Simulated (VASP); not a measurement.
# Fe (P6_3/mmc) in VASP: single point with LDA

Aim: the single point of Fe with LDA.

All numbers are computed with VASP 6.6.1; they aren't measurements. Logs are shortened: lines on timing, memory, paths and dates and some standing lists are left out, and cuts for length are marked.

**1. The cell of the first run**

Symmetry: P6_3/mmc, No. 194, hexagonal system. Conventional cell: a = 2.278 Å, b = 2.278 Å, c = 3.612 Å, α = 90.00°, β = 90.00°, γ = 120.00°. Fe (site symmetry -6m2) has 12 Fe at 2.23 to 2.28 Å within 3.0 Å.

This isn't the form of Fe at room conditions, which is bcc.

**2. Single point, LDA, collinear spin, ferromagnetic start (8.11 Å³/atom)**

File INCAR:

```
PREC = Accurate
ENCUT = 690
EDIFF = 1E-6
ISMEAR = -1
SIGMA = 0.05
LREAL = F
LASPH = T
NELM = 200
ALGO = Normal
ISIF = 2
LWAVE = F
LCHARG = F
ISPIN = 2
MAGMOM = 2.5 2.5
LORBIT = 11
LMAXMIX = 4
GGA = CA
NBANDS = 27
GGA_COMPAT = F
```

File KPOINTS:

```
regular mesh
0
Gamma
  20 20 11
```

File POSCAR:

```
Fe
1.0
    2.2777627374      0.0000000000      0.0000000000
   -1.1388813687      1.9726003944      0.0000000000
    0.0000000000      0.0000000000      3.6117440641
Fe
2
Direct
    0.3333333333      0.6666666667      0.2500000000
    0.6666666667      0.3333333333      0.7500000000
```

Potentials or basis: VASP PAW LDA potentials, release 64 (Fe_sv).

On the command line:

```console
$ cat potpaw_LDA.64/Fe_sv/POTCAR > POTCAR
$ mpirun -np 1 vasp_std > vasp.out
```

OUTCAR:

```text
PREC = Accurate
   ENCUT = 690
   EDIFF = 1E-6
   ISMEAR = -1
   LREAL = F
   LASPH = T
   NELM = 200
   ISIF = 2
   ISPIN = 2
   LORBIT = 11
   GGA = CA

 ion  position               nearest neighbor table
   1  0.333  0.667  0.250-   2 2.23   2 2.23   2 2.23   2 2.23   2 2.23   2 2.23
   2  0.667  0.333  0.750-   1 2.23   1 2.23   1 2.23   1 2.23   1 2.23   1 2.23

  LATTYP: Found a hexagonal cell.
 ALAT       =     2.2777627374
 C/A-ratio  =     1.5856542057

  Lattice vectors:

 A1 = (   2.2777627374,   0.0000000000,   0.0000000000)
 A2 = (  -1.1388813687,   1.9726003944,   0.0000000000)
 A3 = (   0.0000000000,   0.0000000000,   3.6117440641)

Analysis of symmetry for initial positions (statically):
=====================================================================
 Subroutine PRICEL returns:
 Original cell was already a primitive cell.

 Routine SETGRP: Setting up the symmetry group for a
 hexagonal supercell.

 Subroutine GETGRP returns: Found 24 space group operations
 (whereof 12 operations were pure point group operations)
 out of a pool of 24 trial point group operations.

The static configuration has the point symmetry D_3d.
 The point group associated with its full space group is D_6h.

Analysis of symmetry for dynamics (positions and initial velocities):
=====================================================================
 Subroutine PRICEL returns:
 Original cell was already a primitive cell.

 Routine SETGRP: Setting up the symmetry group for a
 hexagonal supercell.

 Subroutine GETGRP returns: Found 24 space group operations
 (whereof 12 operations were pure point group operations)
 out of a pool of 24 trial point group operations.

The dynamic configuration has the point symmetry D_3d.
 The point group associated with its full space group is D_6h.

Analysis of structural, dynamic, and magnetic symmetry:
=====================================================================
 Subroutine PRICEL returns:
 Original cell was already a primitive cell.

 Routine SETGRP: Setting up the symmetry group for a
 hexagonal supercell.

 Subroutine GETGRP returns: Found 24 space group operations
 (whereof 12 operations were pure point group operations)
 out of a pool of 24 trial point group operations.

The overall configuration has the point symmetry D_3d.
 The point group associated with its full space group is D_6h.

 Subroutine INISYM returns: Found 24 space group operations
 (whereof 12 operations are pure point group operations),
 and found     1 'primitive' translations

----------------------------------------------------------------------------------------

                                     Primitive cell

  volume of cell :      16.2280

  direct lattice vectors                    reciprocal lattice vectors
     2.277762737  0.000000000  0.000000000     0.439027289  0.253472524  0.000000000
    -1.138881369  1.972600394  0.000000000     0.000000000  0.506945047  0.000000000
     0.000000000  0.000000000  3.611744064     0.000000000  0.000000000  0.276874547

  length of vectors
     2.277762737  2.277762737  3.611744064     0.506945047  0.506945047  0.276874547

  position of ions in fractional coordinates (direct lattice)
     0.333333333  0.666666667  0.250000000
     0.666666667  0.333333333  0.750000000

  ion indices of the primitive-cell ions
   primitive index   ion index
                 1           1
                 2           2

----------------------------------------------------------------------------------------

 KPOINTS: regular mesh

Automatic generation of k-mesh.
 Grid dimensions read from file:
 generate k-points for:   20   20   11

 Generating k-lattice:

  Cartesian coordinates                     Fractional coordinates (reciprocal lattice)
     0.021951364  0.012673626  0.000000000     0.050000000 -0.000000000  0.000000000
     0.000000000  0.025347252  0.000000000     0.000000000  0.050000000  0.000000000
     0.000000000  0.000000000  0.025170413     0.000000000  0.000000000  0.090909091

  Length of vectors
     0.025347252  0.025347252  0.025170413

  Shift w.r.t. Gamma in fractional coordinates (k-lattice)
     0.000000000  0.000000000  0.000000000

 Subroutine IBZKPT returns following result:
 ===========================================

 Found    264 irreducible k-points:

 Following reciprocal coordinates:
            Coordinates               Weight
  0.000000  0.000000  0.000000      1.000000
  0.050000 -0.000000  0.000000      6.000000
  0.100000 -0.000000  0.000000      6.000000
  0.150000 -0.000000  0.000000      6.000000
  0.200000 -0.000000  0.000000      6.000000
  0.250000 -0.000000  0.000000      6.000000
[... 16 lines left out ...]
  0.200000  0.100000  0.000000     12.000000
  0.250000  0.100000  0.000000     12.000000
 [... further k-points ...]
   k-points           NKPTS =    264   k-points in BZ     NKDIM =    264   number of bands    NBANDS=     27
   number of dos      NEDOS =    301   number of ions     NIONS =      2
   total plane-waves  NPLWV =  12800
   dimension x,y,z NGX =    20 NGY =   20 NGZ =   32
   dimension x,y,z NGXF=    40 NGYF=   40 NGZF=   64
   ions per type =               2
   NGX,Y,Z   is equivalent  to a cutoff of  14.60, 14.60, 14.73 a.u.
   NGXF,Y,Z  is equivalent  to a cutoff of  29.19, 29.19, 29.46 a.u.
 SYSTEM =  unknown system
   PREC   = accura    normal or accurate (medium, high low for compatibility)
   ISTART =      0    job   : 0-new  1-cont  2-samecut
   ICHARG =      2    charge: 1-file 2-atom 10-const
   ISPIN  =      2    spin polarized calculation?
   LNONCOLLINEAR =      F non collinear calculations
   LSORBIT =      F    spin-orbit coupling
   LASPH  =      T    aspherical Exc in radial PAW
   ENCUT  =  690.0 eV  50.71 Ry    7.12 a.u.   4.88  4.88  7.74*2*pi/ulx,y,z
   NELM   =    200;   NELMIN=  2; NELMDL= -5     # of ELM steps
   EDIFF  = 0.1E-05   stopping-criterion for ELM
   LREAL  =      F    real-space projection
[... 7 lines left out ...]
   TEBEG  =    0.0;   TEEND  =   0.0 temperature during run
   PSTRESS=    0.0 pullay stress
   NELECT =      32.0000    total number of electrons
   NUPDOWN=      -1.0000    fix difference up-down
   EMIN   =  10.00;   EMAX   =-10.00  energy-range for DOS
   EFERMI =   0.00;   METHOD = LEGACY
   ISMEAR =    -1;   SIGMA  =   0.05  broadening in eV -4-tet -1-fermi 0-gaus
   EFERMI_NEDOS =   21; number of points for ismear=-14 and -15
   IALGO  =     38    algorithm
   IMIX   =      4    mixing-type and parameters
     AMIX     =   0.40;   BMIX     =  1.00
     AMIX_MAG =   1.60;   BMIX_MAG =  1.00
  volume/ion in A,a.u.               =       8.11        54.76
  Fermi-wavevector in a.u.,A,eV,Ry     =   2.052910  3.879438 57.340945  4.214441
  Thomas-Fermi vector in A             =   3.055195
   LORBIT       =     11    0 simple, 1 ext, 2 COOP (PROOUT), +10 PAW based schemes
   GGA     = CA    functional components
   LHFCALC =     F    Hartree Fock is set to
   AEXX    =    0.0000 exact exchange contribution
   IVDW    =     0    specifies the selected vdW correction
   LEPSILON=     F    determine dielectric tensor
   LRPA    =     F    only Hartree local field effects (RPA)
 spin polarized calculation
  energy-cutoff  :      690.00
  volume of cell :       16.23
 maximum number of plane-waves:       691
 NGX is ok and might be reduce to    20

 number of electron      31.9999990 magnetization       0.0005285

 number of electron      31.9999990 magnetization      -0.0000340

 Free energy of the ion-electron system (eV)
  ---------------------------------------------------
  ext. energy  EPLUGINS =         0.00000000
  ---------------------------------------------------
  free energy    TOTEN  =       -18.39719099 eV

  energy without entropy =      -18.38219185  energy(sigma->0) =      -18.38969142

 E-fermi :  18.1150     XC(G=0): -16.3814

 val. band max:       18.1143454906   @ k =   0.0500   0.0500   0.3636
 cond. band min:      18.1158961502   @ k =   0.3000   0.0500   0.1818
 fundamental gap:      0.0015506596
 Fermi energy:        18.1149574866

 spin component 1

 k-point     1 :       0.0000    0.0000    0.0000
  band No.  band energies     occupation
      1     -68.6593      1.00000
      2     -68.3114      1.00000
      3     -35.8297      1.00000
      4     -34.6696      1.00000
      5     -34.6696      1.00000
      6     -34.4753      1.00000
[... 19 lines left out ...]
     26      48.5675      0.00000
     27      49.3215      0.00000

 k-point     2 :       0.0500   -0.0000    0.0000
  band No.  band energies     occupation
      1     -68.6530      1.00000
      2     -68.3088      1.00000
      3     -35.8184      1.00000
      4     -34.6918      1.00000
      5     -34.6768      1.00000
      6     -34.4986      1.00000
[... 652 lines left out ...]
 k-point    24 :       0.2500    0.1000    0.0000
  band No.  band energies     occupation
      1     -68.4648      1.00000
      2     -68.2496      1.00000
      3     -35.4689      1.00000
      4     -35.2734      1.00000
      5     -35.1207      1.00000
      6     -34.8617      1.00000
[... 19 lines left out ...]
     26      43.7610      0.00000
     27      47.9459      0.00000

 [... further k-points ...]

 spin component 2

 k-point     1 :       0.0000    0.0000    0.0000
  band No.  band energies     occupation
      1     -68.6594      1.00000
      2     -68.3115      1.00000
      3     -35.8297      1.00000
      4     -34.6696      1.00000
      5     -34.6696      1.00000
      6     -34.4753      1.00000
[... 19 lines left out ...]
     26      48.5674      0.00000
     27      49.3215      0.00000

 k-point     2 :       0.0500   -0.0000    0.0000
  band No.  band energies     occupation
      1     -68.6530      1.00000
      2     -68.3088      1.00000
      3     -35.8185      1.00000
      4     -34.6919      1.00000
      5     -34.6769      1.00000
      6     -34.4986      1.00000
[... 652 lines left out ...]
 k-point    24 :       0.2500    0.1000    0.0000
  band No.  band energies     occupation
      1     -68.4649      1.00000
      2     -68.2496      1.00000
      3     -35.4689      1.00000
      4     -35.2734      1.00000
      5     -35.1207      1.00000
      6     -34.8618      1.00000
[... 19 lines left out ...]
     26      43.7610      0.00000
     27      47.9459      0.00000

 [... further k-points ...]
[... 5 lines left out ...]
  --------------------------------------------------------------------------------------
  -------------------------------------------------------------------------------------
  Total        8.1173718      8.1173718      8.1117767      0.0000000      0.0000000     -0.0000000
  in kB      801.4223570    801.4223570    800.8699566      0.0000000      0.0000000     -0.0000000
  external PRESSURE =     801.2382235 kB  Pullay stress =       0.0000000 kB

 VOLUME and BASIS-vectors are now :
 -----------------------------------------------------------------------------
  energy-cutoff  :      690.00
  volume of cell :       16.23
      direct lattice vectors                 reciprocal lattice vectors
     2.277762737  0.000000000  0.000000000     0.439027289  0.253472524  0.000000000
    -1.138881369  1.972600394  0.000000000     0.000000000  0.506945047  0.000000000
     0.000000000  0.000000000  3.611744064     0.000000000  0.000000000  0.276874547

 POSITION                                       TOTAL-FORCE (eV/Angst)
 -----------------------------------------------------------------------------------
     -0.00000      1.31507      0.90294        -0.000000      0.000000      0.000000
      1.13888      0.65753      2.70881         0.000000     -0.000000      0.000000
 -----------------------------------------------------------------------------------
    total drift:                                0.000000     -0.000000      0.000000

  FREE ENERGIE OF THE ION-ELECTRON SYSTEM (eV)
  ---------------------------------------------------
  free  energy   TOTEN  =       -18.3971909928 eV

  energy  without entropy=      -18.3821918466  energy(sigma->0) =      -18.38969142

 total charge

# of ion       s       p       d       tot
------------------------------------------
    1        2.259   6.106   5.685  14.050
    2        2.259   6.106   5.685  14.050
--------------------------------------------------
tot          4.518  12.213  11.369  28.100

 magnetization (x)

# of ion       s       p       d       tot
------------------------------------------
    1        0.000   0.000  -0.000  -0.000
    2        0.000   0.000  -0.000  -0.000
--------------------------------------------------
tot          0.000   0.000  -0.000  -0.000
```

Run time: 2.1 min. Hardware: 1 thread of Intel Xeon 6975P-C (Granite Rapids), shared host; peak memory 0.3 GiB.

What came out:

```yaml
Free_energy: -18.3972 eV
Pressure: 80.1 GPa
Band_gap_on_the_k_mesh: zero (filled and empty bands overlap)
Net_moment: 0.00 μB per cell
Valence_electrons_inside_the_program's_atomic_spheres: Fe 14.05
```

Caveat: the cell stands under pressure; the moments typed at the start vanished in this run.
